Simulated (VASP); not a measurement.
Here is a VASP 6.6.1 calculation.

File POSCAR:

```
Cs
1.0
    3.1155626566     -4.4585452461     -0.0595035978
    3.1155626566      4.4585452461     -0.0595035978
   -2.7442816875      0.0000000000      4.5627522984
Cs
1
Direct
    0.0000000000      0.0000000000      0.5000000000
```

INCAR.step1

```
SYSTEM = Cs
ALGO = Normal
EDIFF = 1E-4
ENCUT = 520
GGA = PE
ISMEAR = -1
LASPH = .True.
LCHARG = .False.
LREAL = .False.
LWAVE = .True.
NBANDS = 10
NELM = 80
PREC = Accurate
SIGMA = 0.05
```

Contents of INCAR.step2:

```
SYSTEM = Cs
ALGO = Normal
EDIFF = 1E-7
ENCUT = 520
ISIF = 2
ISMEAR = -1
ISTART = 1
LASPH = .True.
LCHARG = .True.
LELF = .True.
LMIXTAU = .True.
LREAL = .False.
LVHAR = .True.
LWAVE = .False.
METAGGA = R2SCAN
NBANDS = 10
NELM = 80
PREC = Accurate
SIGMA = 0.05
```

File KPOINTS:

```
k-points
0
Gamma
  6 6 6
  0 0 0
```

Potentials or basis: VASP PAW PBE potentials, release 64 (Cs_sv).

Run with:

```bash
$ cat potpaw_PBE.64/Cs_sv/POTCAR > POTCAR
$ cp INCAR.step1 INCAR
$ mpirun -np 1 vasp_std > vasp.out
$ cp INCAR.step2 INCAR
$ mpirun -np 1 vasp_std > vasp.out
```

Q: Estimate the pressure.

A: 0.0 GPa.

Q: Predict the band gap on the k mesh.

A: Zero (an odd number of electrons rules out a gap without spin polarisation).

Caveat: the PAW data sets were made with another functional, which shifts forces and pressure a little; spin-orbit coupling is left out, which moves the levels of the heavy elements.

The r2SCAN single point behind this took 7 min of wall time on one MPI rank of AMD EPYC 7R13 (Zen 3). The host was shared with other jobs, which can slow a run.
